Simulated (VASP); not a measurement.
Input of a VASP 6.6.1 run:

The input INCAR:

```
SYSTEM = Al5CrN6
  PREC = Accurate
  ENCUT = 600
  EDIFF = 1E-6
  ISMEAR = 0
  SIGMA = 0.1
  LREAL = .FALSE.
  LASPH = .TRUE.
  NELM = 200
  ALGO = Normal
  ISIF = 2
  LWAVE = .FALSE.
  LCHARG = .TRUE.
  ISPIN = 2
  MAGMOM = 0 0 0 0 0 3 0 0 0 0 0 0
  LORBIT = 11
  LMAXMIX = 4
  GGA = PE
  LELF = .TRUE.
  LVHAR = .TRUE.
  NBANDS = 44
  GGA_COMPAT = .FALSE.
```

The input KPOINTS:

```
regular mesh
0
G
  6 6 2
  0 0 0
```

File POSCAR:

```
Al5CrN6
1.0
    2.8958227587      0.0000000000      0.0000000000
    0.0000000000      2.8958227587      0.0000000000
    0.0000000000      0.0000000000     12.2617691768
Al Cr N
5 1 6
Direct
    0.0000000000      0.0000000000      0.8319503367
    0.0000000000      0.0000000000      0.1680496633
    0.5000000000      0.5000000000      0.3348872697
    0.0000000000      0.0000000000      0.5000000000
    0.5000000000      0.5000000000      0.6651127303
    0.5000000000      0.5000000000      0.0000000000
    0.0000000000      0.0000000000      0.0000000000
    0.5000000000      0.5000000000      0.1698910021
    0.0000000000      0.0000000000      0.3346300642
    0.5000000000      0.5000000000      0.5000000000
    0.0000000000      0.0000000000      0.6653699358
    0.5000000000      0.5000000000      0.8301089979
```

Potentials or basis: VASP PAW PBE potentials, release 64 (Al, Cr_pv, N).

The run is started by

```console
$ cat potpaw_PBE.64/Al/POTCAR potpaw_PBE.64/Cr_pv/POTCAR potpaw_PBE.64/N/POTCAR > POTCAR
$ mpirun -np 1 vasp_std > vasp.out
```

Problem. Predict the largest force.

Solution. 0.025 eV/Å.

Problem. Predict the site moments.

Solution. Al +0.01, -0.00, +0.00 (each value once); Cr +2.69; N +0.03, +0.01, +0.00 (each value once) μB.

Problem. What does it give for the net moment?

Solution. 2.94 μB per cell.

Problem. Predict the pressure.

Solution. -0.3 GPa.

Forces on the atoms (eV/Å):
```
Al   0.000  0.000  0.003
Al   0.000  0.000 -0.003
Al   0.000  0.000 -0.002
Al   0.000  0.000  0.000
Al   0.000  0.000  0.002
Cr   0.000  0.000  0.000
N    0.000  0.000  0.000
N    0.000  0.000  0.025
N    0.000  0.000  0.001
N    0.000  0.000  0.000
N    0.000  0.000 -0.001
N    0.000  0.000 -0.025
```

Caveat: the k points lie up to 0.36 Å⁻¹ apart; a cell with one magnetic atom can't hold antiferromagnetic order, which such compounds often take.

Timing: the PBE single point behind this (12 atoms in its input) took 6.2 min of wall time on one MPI rank of Intel Xeon 8259CL. The host was shared with other jobs.
